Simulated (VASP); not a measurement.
# C (Fm-3m) in VASP: single point with LDA

Aim: the single point of C with LDA.

Program: VASP 6.6.1. These are calculated values, not measurements. Logs are shortened: lines on timing, memory, paths and dates and some standing lists are left out, and cuts for length are marked.

## 1. The cell of the first run

The structure is cubic, space group Fm-3m (No. 225). Conventional cell: a = 2.412 Å, b = 2.412 Å, c = 2.412 Å, α = 90.00°, β = 90.00°, γ = 90.00°. Within 2.3 Å of C (site symmetry m-3m) lie 12 C at 1.71 Å.

## 2. Single point, LDA (3.51 Å³/atom)

INCAR reads:

```
PREC = Accurate
ENCUT = 600
EDIFF = 1E-6
ISMEAR = -1
SIGMA = 0.1
LREAL = F
LASPH = T
NELM = 120
ALGO = Normal
ISIF = 2
LWAVE = F
LCHARG = F
NBANDS = 8
GGA_COMPAT = F
```

KPOINTS reads:

```
regular mesh
0
Gamma
  28 28 28
```

POSCAR reads:

```
C
1.0
    0.0000000000      1.2057803720      1.2057803720
    1.2057803720      0.0000000000      1.2057803720
    1.2057803720      1.2057803720      0.0000000000
C
1
Direct
    0.0000000000      0.0000000000      0.0000000000
```

Potentials or basis: VASP PAW LDA potentials, release 64 (C).

Started as:

```bash
$ cat potpaw_LDA.64/C/POTCAR > POTCAR
$ mpirun -np 1 vasp_std > vasp.out
```

OUTCAR:

```text
PREC = Accurate
   ENCUT = 600
   EDIFF = 1E-6
   ISMEAR = -1
   LREAL = F
   LASPH = T
   NELM = 120
   ISIF = 2

 ion  position               nearest neighbor table
   1  0.000  0.000  0.000-

  LATTYP: Found a face centered cubic cell.
 ALAT       =     2.4115607440

  Lattice vectors:

 A1 = (   0.0000000000,   1.2057803720,   1.2057803720)
 A2 = (   1.2057803720,   0.0000000000,   1.2057803720)
 A3 = (   1.2057803720,   1.2057803720,   0.0000000000)

Analysis of symmetry for initial positions (statically):
=====================================================================
 Subroutine PRICEL returns:
 Original cell was already a primitive cell.

 Routine SETGRP: Setting up the symmetry group for a
 face centered cubic supercell.

 Subroutine GETGRP returns: Found 48 space group operations
 (whereof 48 operations were pure point group operations)
 out of a pool of 48 trial point group operations.

The static configuration has the point symmetry O_h .

Analysis of symmetry for dynamics (positions and initial velocities):
=====================================================================
 Subroutine PRICEL returns:
 Original cell was already a primitive cell.

 Routine SETGRP: Setting up the symmetry group for a
 face centered cubic supercell.

 Subroutine GETGRP returns: Found 48 space group operations
 (whereof 48 operations were pure point group operations)
 out of a pool of 48 trial point group operations.

The dynamic configuration has the point symmetry O_h .

 Subroutine INISYM returns: Found 48 space group operations
 (whereof 48 operations are pure point group operations),
 and found     1 'primitive' translations

----------------------------------------------------------------------------------------

                                     Primitive cell

  volume of cell :       3.5062

  direct lattice vectors                    reciprocal lattice vectors
     0.000000000  1.205780372  1.205780372    -0.414669215  0.414669215  0.414669215
     1.205780372  0.000000000  1.205780372     0.414669215 -0.414669215  0.414669215
     1.205780372  1.205780372  0.000000000     0.414669215  0.414669215 -0.414669215

  length of vectors
     1.705230955  1.705230955  1.705230955     0.718228148  0.718228148  0.718228148

  position of ions in fractional coordinates (direct lattice)
     0.000000000  0.000000000  0.000000000

  ion indices of the primitive-cell ions
   primitive index   ion index
                 1           1

----------------------------------------------------------------------------------------

 KPOINTS: regular mesh

Automatic generation of k-mesh.
 Grid dimensions read from file:
 generate k-points for:   28   28   28

 Generating k-lattice:

  Cartesian coordinates                     Fractional coordinates (reciprocal lattice)
    -0.014809615  0.014809615  0.014809615     0.035714286  0.000000000  0.000000000
     0.014809615 -0.014809615  0.014809615     0.000000000  0.035714286  0.000000000
     0.014809615  0.014809615 -0.014809615     0.000000000  0.000000000  0.035714286

  Length of vectors
     0.025651005  0.025651005  0.025651005

  Shift w.r.t. Gamma in fractional coordinates (k-lattice)
     0.000000000  0.000000000  0.000000000

 Subroutine IBZKPT returns following result:
 ===========================================

 Found    624 irreducible k-points:

 Following reciprocal coordinates:
            Coordinates               Weight
  0.000000  0.000000  0.000000      1.000000
  0.035714  0.000000  0.000000      8.000000
  0.071429  0.000000  0.000000      8.000000
  0.107143  0.000000  0.000000      8.000000
  0.142857  0.000000  0.000000      8.000000
  0.178571  0.000000  0.000000      8.000000
[... 16 lines left out ...]
  0.285714  0.035714  0.000000     24.000000
  0.321429  0.035714  0.000000     24.000000
 [... further k-points ...]
   k-points           NKPTS =    624   k-points in BZ     NKDIM =    624   number of bands    NBANDS=      8
   number of dos      NEDOS =    301   number of ions     NIONS =      1
   total plane-waves  NPLWV =   2744
   dimension x,y,z NGX =    14 NGY =   14 NGZ =   14
   dimension x,y,z NGXF=    28 NGYF=   28 NGZF=   28
   ions per type =               1
   NGX,Y,Z   is equivalent  to a cutoff of  13.65, 13.65, 13.65 a.u.
   NGXF,Y,Z  is equivalent  to a cutoff of  27.30, 27.30, 27.30 a.u.
 SYSTEM =  unknown system
   PREC   = accura    normal or accurate (medium, high low for compatibility)
   ISTART =      0    job   : 0-new  1-cont  2-samecut
   ICHARG =      2    charge: 1-file 2-atom 10-const
   ISPIN  =      1    spin polarized calculation?
   LNONCOLLINEAR =      F non collinear calculations
   LSORBIT =      F    spin-orbit coupling
   LASPH  =      T    aspherical Exc in radial PAW
   ENCUT  =  600.0 eV  44.10 Ry    6.64 a.u.   3.41  3.41  3.41*2*pi/ulx,y,z
   NELM   =    120;   NELMIN=  2; NELMDL= -5     # of ELM steps
   EDIFF  = 0.1E-05   stopping-criterion for ELM
   LREAL  =      F    real-space projection
   EDIFFG = 0.1E-04   stopping-criterion for IOM
   NSW    =      0    number of steps for IOM
   IBRION =     -1    ionic relax: 0-MD 1-quasi-New 2-CG
   NFREE  =      0    steps in history (QN), initial steepest desc. (CG)
   ISIF   =      2    stress and relaxation
   ISYM   =      2    0-nonsym 1-usesym 2-fastsym
   POTIM  = 0.5000    time-step for ionic-motion
   TEBEG  =    0.0;   TEEND  =   0.0 temperature during run
   PSTRESS=    0.0 pullay stress
   NELECT =       4.0000    total number of electrons
   NUPDOWN=      -1.0000    fix difference up-down
   EMIN   =  10.00;   EMAX   =-10.00  energy-range for DOS
   EFERMI =   0.00;   METHOD = LEGACY
   ISMEAR =    -1;   SIGMA  =   0.10  broadening in eV -4-tet -1-fermi 0-gaus
   EFERMI_NEDOS =   21; number of points for ismear=-14 and -15
   IALGO  =     38    algorithm
   IMIX   =      4    mixing-type and parameters
     AMIX     =   0.40;   BMIX     =  1.00
     AMIX_MAG =   1.60;   BMIX_MAG =  1.00
  volume/ion in A,a.u.               =       3.51        23.66
  Fermi-wavevector in a.u.,A,eV,Ry     =   1.710606  3.232576 39.812992  2.926172
  Thomas-Fermi vector in A             =   2.788874
   LORBIT       =      0    0 simple, 1 ext, 2 COOP (PROOUT), +10 PAW based schemes
   GGA     = CA    functional components
   LHFCALC =     F    Hartree Fock is set to
   AEXX    =    0.0000 exact exchange contribution
   IVDW    =     0    specifies the selected vdW correction
   LEPSILON=     F    determine dielectric tensor
   LRPA    =     F    only Hartree local field effects (RPA)
 non-spin polarized calculation
  energy-cutoff  :      600.00
  volume of cell :        3.51
 maximum number of plane-waves:       125
 NGX is ok and might be reduce to    14

 number of electron       4.0000000 magnetization

 Free energy of the ion-electron system (eV)
  ---------------------------------------------------
  ext. energy  EPLUGINS =         0.00000000
  ---------------------------------------------------
  free energy    TOTEN  =        -3.07025051 eV

  energy without entropy =       -3.06160893  energy(sigma->0) =       -3.06592972

 E-fermi :  21.8295     XC(G=0): -16.4881

 val. band max:       21.8283629317   @ k =   0.3929   0.3929   0.0000
 cond. band min:      21.8327186951   @ k =  -0.4286   0.3571   0.1071
 fundamental gap:      0.0043557634
 Fermi energy:        21.8295296003

 k-point     1 :       0.0000    0.0000    0.0000
  band No.  band energies     occupation
      1     -10.3718      2.00000
      2      36.6305      0.00000
      3      36.6305      0.00000
      4      36.6305      0.00000
      5      63.2366      0.00000
      6      63.2366      0.00000
      7      63.2366      0.00000
      8      69.0365      0.00000

 k-point     2 :       0.0357    0.0000    0.0000
  band No.  band energies     occupation
      1     -10.2938      2.00000
      2      36.3102      0.00000
      3      36.5615      0.00000
      4      36.5615      0.00000
      5      62.1740      0.00000
      6      63.4026      0.00000
      7      63.4026      0.00000
      8      70.5726      0.00000

 k-point     3 :       0.0714    0.0000    0.0000
  band No.  band energies     occupation
      1     -10.0599      2.00000
      2      35.3576      0.00000
      3      36.3628      0.00000
      4      36.3628      0.00000
      5      60.4668      0.00000
      6      63.8667      0.00000
      7      63.8667      0.00000
      8      73.5460      0.00000

 k-point     4 :       0.1071    0.0000    0.0000
  band No.  band energies     occupation
      1      -9.6702      2.00000
      2      33.8163      0.00000
      3      36.0570      0.00000
      4      36.0570      0.00000
      5      59.1252      0.00000
      6      64.5149      0.00000
      7      64.5149      0.00000
      8      74.0640      0.00000

 k-point     5 :       0.1429    0.0000    0.0000
  band No.  band energies     occupation
      1      -9.1248      2.00000
      2      31.7777      0.00000
      3      35.6768      0.00000
      4      35.6768      0.00000
      5      58.3328      0.00000
      6      65.1156      0.00000
      7      65.1156      0.00000
      8      72.2534      0.00000
[... 177 lines left out ...]
 k-point    22 :       0.2500    0.0357    0.0000
  band No.  band energies     occupation
      1      -6.8470      2.00000
      2      24.9326      0.00000
      3      33.7486      0.00000
      4      35.0239      0.00000
      5      58.1074      0.00000
      6      62.5483      0.00000
      7      65.1134      0.00000
      8      69.0123      0.00000

 k-point    23 :       0.2857    0.0357    0.0000
  band No.  band energies     occupation
      1      -5.7416      2.00000
      2      22.1516      0.07679
      3      33.3720      0.00000
      4      34.5895      0.00000
      5      58.7089      0.00000
      6      61.3270      0.00000
      7      64.0343      0.00000
      8      67.9750      0.00000

 k-point    24 :       0.3214    0.0357    0.0000
  band No.  band energies     occupation
      1      -4.4914      2.00000
      2      19.3855      2.00000
      3      33.0627      0.00000
      4      34.1682      0.00000
      5      59.0270      0.00000
      6      60.7092      0.00000
      7      62.8695      0.00000
      8      66.9232      0.00000

 [... further k-points ...]
[... 5 lines left out ...]
  --------------------------------------------------------------------------------------
  -------------------------------------------------------------------------------------
  Total        8.4764032      8.4764032      8.4764032     -0.0000000     -0.0000000     -0.0000000
  in kB     3873.3573217   3873.3573217   3873.3573217     -0.0000000     -0.0000000     -0.0000000
  external PRESSURE =    3873.3573217 kB  Pullay stress =       0.0000000 kB

 VOLUME and BASIS-vectors are now :
 -----------------------------------------------------------------------------
  energy-cutoff  :      600.00
  volume of cell :        3.51
      direct lattice vectors                 reciprocal lattice vectors
     0.000000000  1.205780372  1.205780372    -0.414669215  0.414669215  0.414669215
     1.205780372  0.000000000  1.205780372     0.414669215 -0.414669215  0.414669215
     1.205780372  1.205780372  0.000000000     0.414669215  0.414669215 -0.414669215

 POSITION                                       TOTAL-FORCE (eV/Angst)
 -----------------------------------------------------------------------------------
      0.00000      0.00000      0.00000         0.000000      0.000000      0.000000
 -----------------------------------------------------------------------------------
    total drift:                               -0.000000     -0.000000     -0.000000

  FREE ENERGIE OF THE ION-ELECTRON SYSTEM (eV)
  ---------------------------------------------------
  free  energy   TOTEN  =        -3.0702505120 eV

  energy  without entropy=       -3.0616089307  energy(sigma->0) =       -3.06592972
```

It took 10 s on 1 thread of Intel Xeon 8481C, shared host; peak memory 0.12 GiB.

Results:

| Quantity | Value |
| --- | --- |
| Free energy | -3.0703 eV |
| Pressure | 387.3 GPa |
| Band gap on the k mesh | zero (bands 2 and 3 overlap by 20.11 eV) |

Caveat: the cell stands under pressure.
